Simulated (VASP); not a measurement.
# SiC (P6_3mc) in VASP: single point with r2SCAN

Aim: the single point of SiC with r2SCAN.

Program: VASP 6.6.1. These are calculated values, not measurements. Logs are shortened: lines on timing, memory, paths and dates and some standing lists are left out, and cuts for length are marked.

## Step 1: The cell of the first run

The structure is hexagonal, space group P6_3mc (No. 186). Conventional cell: a = 3.075 Å, b = 3.075 Å, c = 5.048 Å, α = 90.00°, β = 90.00°, γ = 120.00°. Si (site symmetry 3m) has 4 C at 1.88 to 1.90 Å within 2.5 Å. Within 2.5 Å of C (site symmetry 3m) lie 4 Si at 1.88 to 1.90 Å.

## Step 2: Single point, r2SCAN

File POSCAR:

```
SiC
1.0
    3.0753362635      0.0000000000      0.0000000000
   -1.5376681317      2.6633193293      0.0000000000
    0.0000000000      0.0000000000      5.0482167624
Si C
2 2
Direct
    0.3333333333      0.6666666667      0.0045985930
    0.6666666667      0.3333333333      0.5045985930
    0.3333333333      0.6666666667      0.3804014070
    0.6666666667      0.3333333333      0.8804014070
```

File INCAR.step1:

```
PREC = Accurate
ENCUT = 660
ISMEAR = 0
SIGMA = 0.01
LREAL = False
LASPH = True
NELM = 120
NBANDS = 16
GGA = PE
ALGO = Normal
EDIFF = 1E-5
LWAVE = True
LCHARG = False
GGA_COMPAT = False
```

File INCAR.step2:

```
PREC = Accurate
ENCUT = 660
EDIFF = 1E-6
ISMEAR = 0
SIGMA = 0.01
LREAL = False
LASPH = True
NELM = 120
ALGO = Normal
ISIF = 2
LWAVE = False
LCHARG = False
METAGGA = R2SCAN
LMIXTAU = True
NBANDS = 16
ISTART = 1
GGA_COMPAT = False
```

File KPOINTS:

```
Automatic mesh
0
Gamma
  8 8 6
```

Potentials or basis: VASP PAW PBE potentials, release 64 (Si, C).

On the command line:

```bash
> cat potpaw_PBE.64/Si/POTCAR potpaw_PBE.64/C/POTCAR > POTCAR
> cp INCAR.step1 INCAR
> mpirun -np 1 vasp_std > vasp.out
> cp INCAR.step2 INCAR
> mpirun -np 1 vasp_std > vasp.out
```

OUTCAR:

```text
PREC = Accurate
   ENCUT = 660
   EDIFF = 1E-6
   ISMEAR = 0
   LREAL = False
   LASPH = True
   NELM = 120
   ISIF = 2
   METAGGA = R2SCAN
   ISTART = 1

 ion  position               nearest neighbor table
   1  0.333  0.667  0.005-   4 1.88   4 1.88   4 1.88   3 1.90   2 3.09   2 3.09   2 3.09   2 3.09
                             2 3.09   2 3.09
   2  0.667  0.333  0.505-   3 1.88   3 1.88   3 1.88   4 1.90   1 3.09   1 3.09   1 3.09   1 3.09
                             1 3.09   1 3.09
   3  0.333  0.667  0.380-   2 1.88   2 1.88   2 1.88   1 1.90
   4  0.667  0.333  0.880-   1 1.88   1 1.88   1 1.88   2 1.90

  LATTYP: Found a hexagonal cell.
 ALAT       =     3.0753362635
 C/A-ratio  =     1.6415170017

  Lattice vectors:

 A1 = (   3.0753362635,   0.0000000000,   0.0000000000)
 A2 = (  -1.5376681317,   2.6633193293,   0.0000000000)
 A3 = (   0.0000000000,   0.0000000000,   5.0482167624)

Analysis of symmetry for initial positions (statically):
=====================================================================
 Subroutine PRICEL returns:
 Original cell was already a primitive cell.

 Routine SETGRP: Setting up the symmetry group for a
 hexagonal supercell.

 Subroutine GETGRP returns: Found 12 space group operations
 (whereof  6 operations were pure point group operations)
 out of a pool of 24 trial point group operations.

The static configuration has the point symmetry C_3v.
 The point group associated with its full space group is C_6v.

Analysis of symmetry for dynamics (positions and initial velocities):
=====================================================================
 Subroutine PRICEL returns:
 Original cell was already a primitive cell.

 Routine SETGRP: Setting up the symmetry group for a
 hexagonal supercell.

 Subroutine GETGRP returns: Found 12 space group operations
 (whereof  6 operations were pure point group operations)
 out of a pool of 24 trial point group operations.

The dynamic configuration has the point symmetry C_3v.
 The point group associated with its full space group is C_6v.

 Subroutine INISYM returns: Found 12 space group operations
 (whereof  6 operations are pure point group operations),
 and found     1 'primitive' translations

----------------------------------------------------------------------------------------

                                     Primitive cell

  volume of cell :      41.3479

  direct lattice vectors                    reciprocal lattice vectors
     3.075336264  0.000000000  0.000000000     0.325167694  0.187735655  0.000000000
    -1.537668132  2.663319329  0.000000000     0.000000000  0.375471311  0.000000000
     0.000000000  0.000000000  5.048216762     0.000000000  0.000000000  0.198089751

  length of vectors
     3.075336264  3.075336263  5.048216762     0.375471311  0.375471311  0.198089751

  position of ions in fractional coordinates (direct lattice)
     0.333333333  0.666666667  0.004598593
     0.666666667  0.333333333  0.504598593
     0.333333333  0.666666667  0.380401407
     0.666666667  0.333333333  0.880401407

  ion indices of the primitive-cell ions
   primitive index   ion index
                 1           1
                 2           2
                 3           3
                 4           4

----------------------------------------------------------------------------------------

 KPOINTS: Automatic mesh

Automatic generation of k-mesh.
 Grid dimensions read from file:
 generate k-points for:    8    8    6

 Generating k-lattice:

  Cartesian coordinates                     Fractional coordinates (reciprocal lattice)
     0.040645962  0.023466957  0.000000000     0.125000000  0.000000000  0.000000000
     0.000000000  0.046933914  0.000000000     0.000000000  0.125000000  0.000000000
     0.000000000  0.000000000  0.033014958     0.000000000  0.000000000  0.166666667

  Length of vectors
     0.046933914  0.046933914  0.033014958

  Shift w.r.t. Gamma in fractional coordinates (k-lattice)
     0.000000000  0.000000000  0.000000000

 Subroutine IBZKPT returns following result:
 ===========================================

 Found     40 irreducible k-points:

 Following reciprocal coordinates:
            Coordinates               Weight
  0.000000  0.000000  0.000000      1.000000
  0.125000  0.000000  0.000000      6.000000
  0.250000  0.000000  0.000000      6.000000
  0.375000  0.000000  0.000000      6.000000
  0.500000  0.000000  0.000000      3.000000
  0.125000  0.125000  0.000000      6.000000
[... 16 lines left out ...]
  0.250000  0.000000  0.333333     12.000000
  0.375000  0.000000  0.333333     12.000000
 [... further k-points ...]
   k-points           NKPTS =     40   k-points in BZ     NKDIM =     40   number of bands    NBANDS=     16
   number of dos      NEDOS =    301   number of ions     NIONS =      4
   total plane-waves  NPLWV =  32928
   dimension x,y,z NGX =    28 NGY =   28 NGZ =   42
   dimension x,y,z NGXF=    56 NGYF=   56 NGZF=   84
   ions per type =               2   2
   NGX,Y,Z   is equivalent  to a cutoff of  15.14, 15.14, 13.83 a.u.
   NGXF,Y,Z  is equivalent  to a cutoff of  30.27, 30.27, 27.66 a.u.
 SYSTEM =  unknown system
   PREC   = accura    normal or accurate (medium, high low for compatibility)
   ISTART =      1    job   : 0-new  1-cont  2-samecut
   ICHARG =      0    charge: 1-file 2-atom 10-const
   ISPIN  =      1    spin polarized calculation?
   LNONCOLLINEAR =      F non collinear calculations
   LSORBIT =      F    spin-orbit coupling
   LASPH  =      T    aspherical Exc in radial PAW
   ENCUT  =  660.0 eV  48.51 Ry    6.96 a.u.   6.44  6.44 10.57*2*pi/ulx,y,z
   NELM   =    120;   NELMIN=  2; NELMDL=  0     # of ELM steps
   EDIFF  = 0.1E-05   stopping-criterion for ELM
   LREAL  =      F    real-space projection
   EDIFFG = 0.1E-04   stopping-criterion for IOM
   NSW    =      0    number of steps for IOM
   IBRION =     -1    ionic relax: 0-MD 1-quasi-New 2-CG
   NFREE  =      0    steps in history (QN), initial steepest desc. (CG)
   ISIF   =      2    stress and relaxation
   ISYM   =      2    0-nonsym 1-usesym 2-fastsym
   POTIM  = 0.5000    time-step for ionic-motion
   TEBEG  =    0.0;   TEEND  =   0.0 temperature during run
   PSTRESS=    0.0 pullay stress
   NELECT =      16.0000    total number of electrons
   NUPDOWN=      -1.0000    fix difference up-down
   EMIN   =  10.00;   EMAX   =-10.00  energy-range for DOS
   EFERMI =   0.00;   METHOD = LEGACY
   ISMEAR =     0;   SIGMA  =   0.01  broadening in eV -4-tet -1-fermi 0-gaus
   EFERMI_NEDOS =   21; number of points for ismear=-14 and -15
   IALGO  =     38    algorithm
   IMIX   =      4    mixing-type and parameters
     AMIX     =   0.40;   BMIX     =  1.00
     AMIX_MAG =   1.60;   BMIX_MAG =  1.00
  volume/ion in A,a.u.               =      10.34        69.76
  Fermi-wavevector in a.u.,A,eV,Ry     =   1.192972  2.254390 19.363566  1.423182
  Thomas-Fermi vector in A             =   2.328997
   LORBIT       =      0    0 simple, 1 ext, 2 COOP (PROOUT), +10 PAW based schemes
   METAGGA = R2SCAN    functional components
   LHFCALC =     F    Hartree Fock is set to
   AEXX    =    0.0000 exact exchange contribution
   IVDW    =     0    specifies the selected vdW correction
   LEPSILON=     F    determine dielectric tensor
   LRPA    =     F    only Hartree local field effects (RPA)
 non-spin polarized calculation
 Gauss-broadening in eV      SIGMA  =   0.01
  energy-cutoff  :      660.00
  volume of cell :       41.35
 maximum number of plane-waves:      1617
 NGX is ok and might be reduce to    28

 number of electron      16.0000000 magnetization

 Free energy of the ion-electron system (eV)
  ---------------------------------------------------
  ext. energy  EPLUGINS =         0.00000000
  ---------------------------------------------------
  free energy    TOTEN  =       -38.64597434 eV

  energy without entropy =      -38.64597434  energy(sigma->0) =      -38.64597434

 E-fermi :   8.2276     XC(G=0): -11.9285

 val. band max:        8.1440212186   @ k =   0.0000   0.0000   0.0000
 cond. band min:      11.0615875518   @ k =   0.3750   0.2500   0.0000
 fundamental gap:      2.9175663333
 Fermi energy:         8.2276341822

 k-point     1 :       0.0000    0.0000    0.0000
  band No.  band energies     occupation
      1      -8.2095      2.00000
      2      -4.5824      2.00000
      3      -0.8473      2.00000
      4       6.7589      2.00000
      5       6.7589      2.00000
      6       8.0303      2.00000
[... 8 lines left out ...]
     15      17.7255      0.00000
     16      20.1766      0.00000

 k-point     2 :       0.1250    0.0000    0.0000
  band No.  band energies     occupation
      1      -7.9293      2.00000
      2      -4.3478      2.00000
      3      -0.5901      2.00000
      4       5.3464      2.00000
      5       6.3097      2.00000
      6       7.1358      2.00000
[... 8 lines left out ...]
     15      18.3885      0.00000
     16      18.6389      0.00000

 k-point     3 :       0.2500    0.0000    0.0000
  band No.  band energies     occupation
      1      -7.1088      2.00000
      2      -3.7080      2.00000
      3       0.1122      2.00000
      4       2.8558      2.00000
      5       5.0418      2.00000
      6       5.5025      2.00000
[... 8 lines left out ...]
     15      19.0079      0.00000
     16      19.6851      0.00000

 k-point     4 :       0.3750    0.0000    0.0000
  band No.  band energies     occupation
      1      -5.8468      2.00000
      2      -3.0690      2.00000
      3       0.2784      2.00000
      4       1.7635      2.00000
      5       2.8972      2.00000
      6       4.8877      2.00000
[... 8 lines left out ...]
     15      20.2079      0.00000
     16      21.2312      0.00000
[... 324 lines left out ...]
 k-point    22 :       0.1250    0.0000    0.3333
  band No.  band energies     occupation
      1      -7.3748      2.00000
      2      -5.8190      2.00000
      3       1.7301      2.00000
      4       5.3546      2.00000
      5       5.7963      2.00000
      6       6.6587      2.00000
[... 8 lines left out ...]
     15      17.4900      0.00000
     16      19.4826      0.00000

 k-point    23 :       0.2500    0.0000    0.3333
  band No.  band energies     occupation
      1      -6.5681      2.00000
      2      -5.0682      2.00000
      3       1.8241      2.00000
      4       3.6605      2.00000
      5       3.9547      2.00000
      6       5.9003      2.00000
[... 8 lines left out ...]
     15      19.2325      0.00000
     16      19.8511      0.00000

 k-point    24 :       0.3750    0.0000    0.3333
  band No.  band energies     occupation
      1      -5.3442      2.00000
      2      -4.0279      2.00000
      3       0.2914      2.00000
      4       1.5584      2.00000
      5       3.9638      2.00000
      6       5.3089      2.00000
[... 8 lines left out ...]
     15      20.7237      0.00000
     16      21.0932      0.00000

 [... further k-points ...]
[... 5 lines left out ...]
  --------------------------------------------------------------------------------------
  -------------------------------------------------------------------------------------
  Total       -0.1034711     -0.1034711     -0.1036422     -0.0000000      0.0000000     -0.0000000
  in kB       -4.0093664     -4.0093664     -4.0159980     -0.0000000      0.0000000     -0.0000000
  external PRESSURE =      -4.0115769 kB  Pullay stress =       0.0000000 kB

 VOLUME and BASIS-vectors are now :
 -----------------------------------------------------------------------------
  energy-cutoff  :      660.00
  volume of cell :       41.35
      direct lattice vectors                 reciprocal lattice vectors
     3.075336264  0.000000000  0.000000000     0.325167694  0.187735655  0.000000000
    -1.537668132  2.663319329  0.000000000     0.000000000  0.375471311  0.000000000
     0.000000000  0.000000000  5.048216762     0.000000000  0.000000000  0.198089751

 POSITION                                       TOTAL-FORCE (eV/Angst)
 -----------------------------------------------------------------------------------
     -0.00000      1.77555      0.02321         0.000000      0.000000     -0.001048
      1.53767      0.88777      2.54732         0.000000     -0.000000     -0.001048
     -0.00000      1.77555      1.92035        -0.000000      0.000000      0.001048
      1.53767      0.88777      4.44446         0.000000     -0.000000      0.001048
 -----------------------------------------------------------------------------------
    total drift:                               -0.000000      0.000000     -0.000019

  FREE ENERGIE OF THE ION-ELECTRON SYSTEM (eV)
  ---------------------------------------------------
  free  energy   TOTEN  =       -38.6459743439 eV

  energy  without entropy=      -38.6459743439  energy(sigma->0) =      -38.64597434
```

Wall time 1.8 min (1 thread of Intel Xeon 8481C, shared host); peak memory 0.19 GiB.

What came out:

```
Free energy            : -38.6460 eV
Pressure               : -0.4 GPa
Band gap on the k mesh : 2.92 eV (least direct gap 4.49 eV)
```

Levels at points of the mesh, in eV from the valence-band top:
```csv
k point,band 6,band 7,band 8,band 9,band 10,band 11
"(0.00, 0.00, 0.00)",-0.11,0.00,0.00,5.38,6.78,7.19
"(0.50, 0.00, 0.00)",-3.48,-3.36,-1.26,3.23,4.67,7.47
"(0.00, 0.00, 0.50)",-0.75,-0.75,-0.75,6.50,6.50,7.90
"(0.50, 0.00, 0.50)",-2.56,-2.44,-2.44,3.73,3.73,5.79
```

Caveat: the PAW data sets were made with another functional, which shifts forces and pressure a little. r2SCAN opens gaps a little over a GGA but as a rule still falls short of measured ones.
